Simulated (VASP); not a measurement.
# LiCl (P4/mmm) in VASP: a series of runs

The runs below take LiCl through vibrations by perturbation theory, elastic constants, with PBE.

Program: VASP 6.6.1. These are calculated values, not measurements. Logs are shortened: lines on timing, memory, paths and dates and some standing lists are left out, and cuts for length are marked.

### 1 The cell of the first run

The structure is tetragonal, space group P4/mmm (No. 123). Conventional cell: a = 3.435 Å, b = 3.435 Å, c = 5.547 Å, α = 90.00°, β = 90.00°, γ = 90.00°. Within 3.2 Å of Li (site symmetry 4/mmm) lie 4 Cl at 2.43 Å. Cl (site symmetry 4/mmm) has 4 Li at 2.43 Å within 3.2 Å.

### 2 Vibrations by perturbation theory, PBE

INCAR reads:

```
SYSTEM = LiCl
ALGO = Normal
EDIFF = 1E-8
ENCUT = 520
GGA = PE
IBRION = 8
ISIF = 2
ISMEAR = 0
LASPH = .True.
LCHARG = .False.
LEPSILON = .True.
LREAL = .False.
LWAVE = .False.
NELM = 100
NSW = 1
PREC = Accurate
SIGMA = 0.01
```

KPOINTS reads:

```
k-points
0
Gamma
  8 8 4
  0 0 0
```

POSCAR reads:

```
LiCl
1.0
    3.4352779598      0.0000000000      0.0000000000
    0.0000000000      3.4352779598      0.0000000000
    0.0000000000      0.0000000000      5.5468763175
Li Cl
1 1
Direct
    0.0000000000      0.0000000000      0.0000000000
    0.5000000000      0.5000000000      0.0000000000
```

Potentials or basis: VASP PAW PBE potentials, release 64 (Li_sv, Cl).

The run is started by

```
$ cat potpaw_PBE.64/Li_sv/POTCAR potpaw_PBE.64/Cl/POTCAR > POTCAR
$ mpirun -np 1 vasp_std > vasp.out
```

OUTCAR:

```text
SYSTEM = LiCl
   EDIFF = 1E-8
   ENCUT = 520
   GGA = PE
   IBRION = 8
   ISIF = 2
   ISMEAR = 0
   LASPH = .True.
   LEPSILON = .True.
   LREAL = .False.
   NELM = 100
   NSW = 1
   PREC = Accurate

 ion  position               nearest neighbor table
   1  0.000  0.000  0.000-   2 2.43   2 2.43   2 2.43   2 2.43
   2  0.500  0.500  0.000-   1 2.43   1 2.43   1 2.43   1 2.43

  LATTYP: Found a simple tetragonal cell.
 ALAT       =     3.4352779598
 C/A-ratio  =     1.6146804953

  Lattice vectors:

 A1 = (   3.4352779598,   0.0000000000,   0.0000000000)
 A2 = (   0.0000000000,   3.4352779598,   0.0000000000)
 A3 = (   0.0000000000,   0.0000000000,   5.5468763175)

Analysis of symmetry for initial positions (statically):
=====================================================================
 Subroutine PRICEL returns:
 Original cell was already a primitive cell.

 Routine SETGRP: Setting up the symmetry group for a
 simple tetragonal supercell.

 Subroutine GETGRP returns: Found 16 space group operations
 (whereof 16 operations were pure point group operations)
 out of a pool of 16 trial point group operations.

The static configuration has the point symmetry D_4h.

Analysis of symmetry for dynamics (positions and initial velocities):
=====================================================================
 Subroutine PRICEL returns:
 Original cell was already a primitive cell.

 Routine SETGRP: Setting up the symmetry group for a
 simple tetragonal supercell.

 Subroutine GETGRP returns: Found 16 space group operations
 (whereof 16 operations were pure point group operations)
 out of a pool of 16 trial point group operations.

The dynamic configuration has the point symmetry D_4h.

 Subroutine INISYM returns: Found 16 space group operations
 (whereof 16 operations are pure point group operations),
 and found     1 'primitive' translations

----------------------------------------------------------------------------------------

                                     Primitive cell

  volume of cell :      65.4594

  direct lattice vectors                    reciprocal lattice vectors
     3.435277960  0.000000000  0.000000000     0.291097260  0.000000000  0.000000000
     0.000000000  3.435277960  0.000000000     0.000000000  0.291097260  0.000000000
     0.000000000  0.000000000  5.546876317     0.000000000  0.000000000  0.180281647

  length of vectors
     3.435277960  3.435277960  5.546876317     0.291097260  0.291097260  0.180281647

  position of ions in fractional coordinates (direct lattice)
     0.000000000  0.000000000  0.000000000
     0.500000000  0.500000000  0.000000000

  ion indices of the primitive-cell ions
   primitive index   ion index
                 1           1
                 2           2

----------------------------------------------------------------------------------------

 KPOINTS: k-points

Automatic generation of k-mesh.
 Grid dimensions read from file:
 generate k-points for:    8    8    4

 Generating k-lattice:

  Cartesian coordinates                     Fractional coordinates (reciprocal lattice)
[... 451 lines left out ...]

--------------------------------------- Ionic step        3  -------------------------------------------

------------------------ aborting loop because EDIFF is reached ----------------------------------------

 PIEZOELECTRIC TENSOR FIELD DIRECTION 3  (e Angst)
 -----------------------------------------------------------------------------
    -0.00004  0.00000  0.00000           (  0.00000  0.00000  0.00000)
     0.00000 -0.00004  0.00000           (  0.00000  0.00000  0.00000)
     0.00000  0.00000 -0.00062           (  0.00000  0.00000  0.00000)

 PIEZOELECTRIC TENSOR FIELD DIRECTION 3  (C/m^2)
 -----------------------------------------------------------------------------
    -0.00001  0.00000  0.00000
     0.00000 -0.00001  0.00000
     0.00000  0.00000 -0.00015

--------------------------------------- Ionic step        4  -------------------------------------------

------------------------ aborting loop because EDIFF is reached ----------------------------------------

[... ionic steps 5 to 5 ...]

--------------------------------------- Ionic step        6  -------------------------------------------

------------------------ aborting loop because EDIFF is reached ----------------------------------------

--------------------------------------- Ionic step        7  -------------------------------------------

------------------------ aborting loop because EDIFF is reached ----------------------------------------

[... ionic steps 8 to 8 ...]

--------------------------------------- Ionic step        9  -------------------------------------------

 Free energy of the ion-electron system (eV)
  ---------------------------------------------------
  ---------------------------------------------------
  free energy    TOTEN  =        -0.21517077 eV

  energy without entropy =       -0.21517077

------------------------ aborting loop because EDIFF is reached ----------------------------------------

 INTERNAL STRAIN TENSOR  FOR ION    2  DIRECTION 3   (eV/Angst):
 -----------------------------------------------------------------------------
    -0.00000  0.00000  0.00000
     0.00000 -0.00000  0.00000
     0.00000  0.00000  0.00272

 MACROSCOPIC STATIC DIELECTRIC TENSOR (including local field effects in DFT)
 ------------------------------------------------------
           2.029669     0.000000    -0.000000
           0.000000     2.029669    -0.000000
           0.000000     0.000000     1.620706
 ------------------------------------------------------

 PIEZOELECTRIC TENSOR (including local field effects)  for field in x, y, z        (e  Angst)
          XX          YY          ZZ          XY          YZ          ZX
  --------------------------------------------------------------------------------
  x     0.00000     0.00000     0.00000     0.00000     0.00000     0.00000
  y     0.00000     0.00000     0.00000     0.00000     0.00000     0.00000
  z     0.00000     0.00000     0.00000     0.00000     0.00000     0.00000

 PIEZOELECTRIC TENSOR (including local field effects)  for field in x, y, z        (C/m^2)
          XX          YY          ZZ          XY          YZ          ZX
  --------------------------------------------------------------------------------
  x     0.00000     0.00000     0.00000     0.00000     0.00000     0.00000
  y     0.00000     0.00000     0.00000     0.00000     0.00000     0.00000
  z     0.00000     0.00000     0.00000     0.00000     0.00000     0.00000

 BORN EFFECTIVE CHARGES (including local field effects) (in |e|, cummulative output)
 ---------------------------------------------------------------------------------
 ion    1
    1     1.28165     0.00000     0.00000
    2     0.00000     1.28165     0.00000
    3     0.00000     0.00000     0.50401
 ion    2
    1    -1.28165     0.00000     0.00000
    2     0.00000    -1.28165     0.00000
    3    -0.00000     0.00000    -0.50401

 INTERNAL STRAIN TENSOR FOR ION    2 for displacements in x,y,z  (eV/Angst):
          X           Y           Z          XY          YZ          ZX
  --------------------------------------------------------------------------------
  x     0.00000     0.00000     0.00000     0.00000     0.00000     0.00000
  y     0.00000     0.00000     0.00000     0.00000     0.00000     0.00000
  z     0.00000     0.00000     0.00000     0.00000     0.00000     0.00000

 SECOND DERIVATIVES (NOT SYMMETRIZED)
 ------------------------------------
               1X          1Y          1Z          2X          2Y          2Z
  1X    -1.646765    0.000000    0.000000    1.646765    0.000000    0.000000
  1Y     0.000000   -1.646765    0.000000    0.000000    1.646765    0.000000
  1Z     0.000000   -0.000000   -0.643822    0.000000    0.000000    0.643822
  2X     1.675037    0.000000    0.000000   -1.675037    0.000000    0.000000
  2Y     0.000000    1.675037    0.000000    0.000000   -1.675037    0.000000
  2Z    -0.000000    0.000000    0.678023    0.000000   -0.000000   -0.678023

 Eigenvectors and eigenvalues of the dynamical matrix
 ----------------------------------------------------

   1 f  =    8.304302 THz    52.177470 2PiTHz  277.001709 cm-1    34.343819 meV
             X         Y         Z           dx          dy          dz
      0.000000  0.000000  0.000000     0.912441   -0.000000    0.000000
      1.717639  1.717639  0.000000    -0.409208   -0.000000    0.000000
[... 21 lines left out ...]
   6 f/i=    0.050905 THz     0.319843 2PiTHz    1.697994 cm-1     0.210524 meV
             X         Y         Z           dx          dy          dz
      0.000000  0.000000  0.000000     0.000000   -0.000000   -0.415218
      1.717639  1.717639  0.000000    -0.000000    0.000000   -0.909722

--------------------------------------------------------------------------------------------------------

 MACROSCOPIC STATIC DIELECTRIC TENSOR IONIC CONTRIBUTION
 ------------------------------------------------------
           2.733853    -0.000000     0.000000
          -0.000000     2.733853     0.000000
           0.000000     0.000000     1.062139
 ------------------------------------------------------

 ELASTIC MODULI CONTR FROM IONIC RELAXATION (kBar)
 Direction    XX          YY          ZZ          XY          YZ          ZX
 --------------------------------------------------------------------------------
 XX           0.0000      0.0000      0.0000      0.0000      0.0000      0.0000
 YY           0.0000      0.0000      0.0000      0.0000      0.0000      0.0000
 ZZ           0.0000      0.0000      0.0000      0.0000      0.0000      0.0000
 XY           0.0000      0.0000      0.0000      0.0000      0.0000      0.0000
 YZ           0.0000      0.0000      0.0000      0.0000      0.0000      0.0000
 ZX           0.0000      0.0000      0.0000      0.0000      0.0000      0.0000
 --------------------------------------------------------------------------------

 PIEZOELECTRIC TENSOR IONIC CONTR  for field in x, y, z        (C/m^2)
          XX          YY          ZZ          XY          YZ          ZX
  --------------------------------------------------------------------------------
  x     0.00000     0.00000     0.00000     0.00000     0.00000     0.00000
  y     0.00000     0.00000     0.00000     0.00000     0.00000     0.00000
  z     0.00000     0.00000     0.00000     0.00000     0.00000     0.00000
```

It took 22 min on 1 thread of Oxide Virtual Turin-like, shared host; peak memory 0.28 GiB.

Results:

| Item | Value |
| --- | --- |
| Electronic dielectric tensor (diagonal) | 2.03, 2.03, 1.62 |
| Born charges (mean of the diagonal) | Li +1.02; Cl -1.02 e |
| Highest phonon frequency at Γ, LO-TO splitting left out | 277 cm⁻¹ |

Phonon frequencies in cm⁻¹ (negative: imaginary):
```csv
q point,frequencies
"(0.000, 0.000, 0.000)",-2 -1 -1 174 277 277
```

Electronic dielectric tensor:
```
2.03 0.00 0.00
0.00 2.03 0.00
0.00 0.00 1.62
```

Born effective charge tensors (e):
atom 1, Li
```
1.28 0.00 0.00
0.00 1.28 0.00
0.00 0.00 0.50
```
atom 2, Cl
```
-1.28  0.00  0.00
 0.00 -1.28  0.00
 0.00  0.00 -0.50
```

Caveat: the cutoff is under 1.25 times the usual one of these potentials, so pressure, stress and relaxed cells hold a basis-set (Pulay) error.

### 3 Elastic constants, PBE

INCAR reads:

```
SYSTEM = LiCl
PREC = Accurate
ENCUT = 600
EDIFF = 1E-8
ISMEAR = 0
SIGMA = 0.01
LREAL = .FALSE.
LASPH = .TRUE.
NELM = 100
ALGO = Normal
ISIF = 3
LWAVE = .FALSE.
LCHARG = .FALSE.
GGA = PE
NBANDS = 12
IBRION = 6
NFREE = 2
POTIM = 0.015
NSW = 1
```

KPOINTS reads:

```
Automatic mesh
0
G
  8 8 4
  0 0 0
```

POSCAR is that of step 2.

Potentials or basis: VASP PAW PBE potentials, release 64 (Li_sv, Cl).

The run is started by

```
$ cat potpaw_PBE.64/Li_sv/POTCAR potpaw_PBE.64/Cl/POTCAR > POTCAR
$ mpirun -np 1 vasp_std > vasp.out
```

OUTCAR:

```text
SYSTEM = LiCl
   PREC = Accurate
   ENCUT = 600
   EDIFF = 1E-8
   ISMEAR = 0
   LREAL = .FALSE.
   LASPH = .TRUE.
   NELM = 100
   ISIF = 3
   GGA = PE
   IBRION = 6
   NFREE = 2
   POTIM = 0.015
   NSW = 1

 ion  position               nearest neighbor table
   1  0.000  0.000  0.000-   2 2.43   2 2.43   2 2.43   2 2.43
   2  0.500  0.500  0.000-   1 2.43   1 2.43   1 2.43   1 2.43
[... 813 lines left out ...]
             X         Y         Z           dx          dy          dz
      0.000000  0.000000  0.000000     0.000000   -0.914004    0.000000
      1.717639  1.717639  0.000000     0.000000    0.405706    0.000000
[... 21 lines left out ...]
   6 f/i=    0.036091 THz     0.226767 2PiTHz    1.203871 cm-1     0.149261 meV
             X         Y         Z           dx          dy          dz
      0.000000  0.000000  0.000000     0.000000    0.000000   -0.400143
      1.717639  1.717639  0.000000     0.000000    0.000000   -0.916453

--------------------------------------------------------------------------------------------------------

 ELASTIC MODULI CONTR FROM IONIC RELAXATION (kBar)
 Direction    XX          YY          ZZ          XY          YZ          ZX
 --------------------------------------------------------------------------------
 XX           0.0000      0.0000      0.0000      0.0000      0.0000      0.0000
 YY           0.0000      0.0000      0.0000      0.0000      0.0000      0.0000
 ZZ           0.0000      0.0000      0.0000      0.0000      0.0000      0.0000
 XY           0.0000      0.0000      0.0000      0.0000      0.0000      0.0000
 YZ           0.0000      0.0000      0.0000      0.0000      0.0000      0.0000
 ZX           0.0000      0.0000      0.0000      0.0000      0.0000      0.0000
 --------------------------------------------------------------------------------

 TOTAL ELASTIC MODULI (kBar)
 Direction    XX          YY          ZZ          XY          YZ          ZX
 --------------------------------------------------------------------------------
 XX         574.7541    107.9930     -2.4120      0.0000     -0.0000      0.0000
 YY         107.9930    574.7541     -2.4120      0.0000      0.0000      0.0000
 ZZ          -2.4120     -2.4120      1.9045      0.0000      0.0000      0.0000
 XY           0.0000      0.0000      0.0000    107.0286      0.0000      0.0000
 YZ          -0.0000      0.0000      0.0000      0.0000     -2.1016      0.0000
 ZX           0.0000      0.0000      0.0000      0.0000      0.0000     -2.1016
 --------------------------------------------------------------------------------
```

Wall time 24 min (1 thread of Oxide Virtual Turin-like, shared host); peak memory 0.26 GiB.

Results:

```yaml
Voigt_bulk_modulus: 15 GPa
Highest_phonon_frequency_at_Γ_LO-TO_splitting_left_out: 278 cm⁻¹
```

Phonon frequencies in cm⁻¹ (negative: imaginary):
| q point | frequencies |
| --- | --- |
| (0.000, 0.000, 0.000) | -1 0 0 179 278 278 |

Elastic tensor in Voigt notation (GPa, in the Cartesian axes of the cell as first typed):
```
57 11  0  0  0  0
11 57  0  0  0  0
 0  0  0  0  0  0
 0  0  0  0  0  0
 0  0  0  0  0  0
 0  0  0  0  0 11
```

Clamped-ion elastic tensor (GPa):
```
57 11  0  0  0  0
11 57  0  0  0  0
 0  0  0  0  0  0
 0  0  0  0  0  0
 0  0  0  0  0  0
 0  0  0  0  0 11
```

Pressure term: the cell is under a tension of 0.05 GPa (a pressure of −0.05 GPa), the mean of the first three numbers on the first "in kB" line of OUTCAR. By convention, VASP's IBRION = 6 tables give the curvature of the energy in logarithmic strain, while the moduli and stability follow from the slopes of stress against strain. In a stressed cell the two differ by the pressure in the nine constants of the upper-left block (C11, C12, …, C33). So 0.05 GPa was taken from those nine, and the others, such as C44, are unchanged. The table in the OUTCAR excerpt is as VASP printed it.

Caveat: the cutoff is under 1.25 times the usual one of these potentials, so pressure, stress and relaxed cells hold a basis-set (Pulay) error; the elastic tensor has a negative eigenvalue, so either the cell is unstable as it stands or the mesh is too thin.
